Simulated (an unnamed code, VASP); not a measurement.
Eu in VASP and in the unnamed code

INCAR

```
ALGO     = All            # electronic algorithm
EDIFF    = 1E-6           # SCF threshold, eV
ENCUT    = 690            # plane-wave cutoff, eV
GGA      = PE             # functional
GGA_COMPAT= F            
ISEARCH  = 1            
ISIF     = 2              # what is computed and relaxed
ISMEAR   = -1             # smearing method
KPAR     = 4            
LASPH    = T              # aspherical terms in the spheres
LCHARG   = F              # write CHGCAR
LMAXMIX  = 6              # l up to which the mixer works
LREAL    = F              # projectors in reciprocal space
LWAVE    = F              # write WAVECAR
NBANDS   = 14             # bands
NELM     = 300            # most SCF steps
PREC     = Accurate       # precision mode
SIGMA    = 0.05           # smearing width, eV
```

Contents of KPOINTS:

```
k-points
0
Gamma
  10 10 10
```

The input POSCAR:

```
Eu
1.0
   -2.3333061070      2.3333061070      2.3333061070
    2.3333061070     -2.3333061070      2.3333061070
    2.3333061070      2.3333061070     -2.3333061070
Eu
1
Direct
    0.0000000000      0.0000000000      0.0000000000
```

Input for the unnamed code:

```yaml
crystal:
  lattice:
    - [-2.333306107, 2.333306107, 2.333306107]
    - [2.333306107, -2.333306107, 2.333306107]
    - [2.333306107, 2.333306107, -2.333306107]
  atoms:
    - { symbol: Eu, position: [0.0, 0.0, 0.0] }
kpoints:
  mp_grid: { grid: [10, 10, 10] }
scf:
  occupations: { method: fermi_dirac, width: 0.05 }
hamiltonian:
  xc: pbe
  pseudopotentials: { kind: paw }
output:
  forces: true
  stress: true
  eigenvalues: true
  write_density: true
  write_potential: true
  elf: true
  volumetric_format: npy
```

Change from the starting cell: volume scaled by 1.04, no spin polarisation, PAW files.

Alike in both runs: task single point; functional PBE; k mesh 10 × 10 × 10; occupations fermi-dirac, width 0.05 eV; no spin polarisation.

|  | VASP | unnamed code |
| --- | --- | --- |
| version | VASP 6.6.1 | unnamed code |
| potentials or method | VASP PAW PBE potentials, release 64 (Eu) | PAW with the unnamed code's default frozen-core files, scalar-relativistic |
| plane-wave cutoff (eV) | 690 | 420 |
| valence electrons in the cell | 17 | 17 |

|  | VASP | unnamed code | unnamed code less VASP |
| --- | --- | --- | --- |
| pressure (GPa) | -4.7 | -4.6 | +0.12 |

With one functional, cell and mesh, what is left measures potentials, basis and numerics. The unnamed code's warnings: negative dielectric reading.

Neither program's run includes spin-orbit coupling.

Run times:

|  | VASP | unnamed code |
| --- | --- | --- |
| wall time | not given | 11 s |
| run on | 4 cores (one MPI rank each) | 1 thread |
| processor | Intel Xeon Platinum 8259CL (Skylake/Cascade Lake) | Arm Neoverse V1 |
| launch command | `mpirun -np 4 vasp_std > vasp.out` | `dft run input.yaml --threads 1 --pin off --max-ram 3072MiB --backend cpu --events-out ev --progress --plain --runs-dir out` |

Each run was timed once on a host shared with other jobs, which can slow it. A time includes anything else that the run computed. The unnamed code was a development build. These times show the scale of the cost.
